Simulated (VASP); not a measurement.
Here is a VASP 6.6.1 calculation.

Contents of INCAR:

```
ALGO     = Normal         # electronic algorithm
EDIFF    = 1E-6           # SCF threshold, eV
ENCUT    = 500            # plane-wave cutoff, eV
GGA      = PS             # functional
GGA_COMPAT= False        
ISIF     = 2              # what is computed and relaxed
ISMEAR   = 0              # smearing method
LASPH    = True           # aspherical terms in the spheres
LCHARG   = True           # write CHGCAR
LELF     = True           # ELF
LREAL    = False          # projectors in reciprocal space
LVHAR    = True         
LWAVE    = False          # write WAVECAR
NBANDS   = 11             # bands
NELM     = 120            # most SCF steps
PREC     = Accurate       # precision mode
SIGMA    = 0.01           # smearing width, eV
```

File KPOINTS:

```
k-points
0
Gamma
  8 8 8
```

The input POSCAR:

```
BP
1.0
   -0.0113003514      2.2544201143      2.2544201143
    2.2544201143     -0.0113003514      2.2544201143
    2.2544201143      2.2544201143     -0.0113003514
B P
1 1
Direct
    0.0002318612      0.0002318612      0.0002318612
    0.7497681388      0.7497681388      0.7497681388
```

Potentials or basis: VASP PAW PBE potentials, release 64 (B, P).

Run with:

```sh
$ cat potpaw_PBE.64/B/POTCAR potpaw_PBE.64/P/POTCAR > POTCAR
$ mpirun -np 1 vasp_std > vasp.out
```

(1) Estimate the pressure.

(2) Estimate the band gap on the k mesh.

Answers

(1) 0.1 GPa.

(2) 1.10 eV, indirect (least direct gap 3.29 eV).

Caveat: the cell differs from its parent crystal (equal xy, yz and zx engineering shears of -0.5 %); the PAW data sets were made with another functional, which shifts forces and pressure a little.

Time and hardware: the PBEsol single point behind this (2 atoms in its input) took 18 s on one MPI rank of Intel Xeon Platinum 8259CL (Skylake/Cascade Lake). The host was shared with other jobs.
